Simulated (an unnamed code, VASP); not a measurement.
# Al: VASP beside the unnamed code

```
Al
1.0
     0.00000    2.02510    2.02510
     2.02510    0.00000    2.02510
     2.02510    2.02510    0.00000
Al
1
Direct
  0.00000 0.00000 0.00000
```

Alike in both runs: task relaxation of cell and atoms; functional LDA; k mesh 18 × 18 × 18; occupations fermi-dirac, width 0.05 eV; no spin polarisation.

|  | VASP | unnamed code |
| --- | --- | --- |
| version | VASP 6.6.1 | unnamed code |
| potentials or method | VASP PAW LDA potentials, release 64 (Al) | PAW with the unnamed code's default frozen-core files, scalar-relativistic |
| plane-wave cutoff (eV) | 600 | 420 |
| valence electrons in the cell | 3 | 3 |

|  | VASP | unnamed code | unnamed code less VASP |
| --- | --- | --- | --- |
| relaxed volume (Å³/atom) | 15.82 | 15.80 | -0.013 |
| relaxed length of the cell vector where the two differ most in proportion (Å) | 2.818 | 2.817 | -0.0008 |

LDA's correlation is that of Perdew and Zunger in VASP and of Perdew and Wang (1992) in the unnamed code.

Run times:

- unnamed code: 15 s of wall time on 2 threads of an Intel Xeon Platinum 8259CL (Skylake/Cascade Lake), started by `dft run input.yaml --threads 2 --pin off --max-ram 4096MiB --backend cpu --events-out ev --progress --plain --runs-dir out`.

Each run was timed once on a shared host, so it is rough. The unnamed code's time covers its whole relaxation, of 6 steps. The unnamed code was a development build.
